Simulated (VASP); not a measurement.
SCH4: single point with RPBE

SCH4, in a box:

```
S C H
1.0
    13.57978    0.00000    0.00000
     0.00000   14.07978    0.00000
     0.00000    0.00000   14.57978
S C H
1 1 4
Direct
  0.54588 0.47857 0.58278
  0.49340 0.53143 0.47974
  0.52478 0.38729 0.56176
  0.53136 0.50673 0.41791
  0.50457 0.60824 0.48640
  0.41429 0.51730 0.47468
```

```
Program                : VASP 6.6.1
Task                   : single point
Functional             : RPBE
Potentials or basis    : VASP PAW PBE potentials, release 64 (S, C, H)
Cutoff                 : 520 eV
k mesh                 : 1 × 1 × 1
Occupations            : gaussian, width 0.005 eV
Spin                   : no spin polarisation
Dipole correction      : no
Further INCAR settings : ALGO = Normal; EDIFF = 1e-06; NBANDS = 16; NELMDL = -8
```

```yaml
Largest_force: 0.145 eV/Å
Gap_between_the_frontier_levels: 4.60 eV
```

Forces in eV/Å, atoms in the order of the input:
```
S    0.033 -0.113  0.085
C   -0.011  0.035 -0.030
H    0.019  0.045  0.026
H    0.021 -0.013 -0.060
H    0.002  0.052 -0.006
H   -0.063 -0.005 -0.015
```

Levels at points of the mesh, in eV from the valence-band top:
```csv
k point,band 3,band 4,band 5,band 6,band 7,band 8,band 9,band 10,band 11,band 12
"(0.00, 0.00, 0.00)",-5.42,-4.85,-3.95,-2.56,0.00,4.60,5.17,5.55,5.87,5.90
```

It took 5.2 min on 1 thread of Intel Xeon 8481C, on a shared host, peak memory 1.9 GiB.

Caveat: the PAW data sets were made with another functional, which shifts forces and pressure a little.
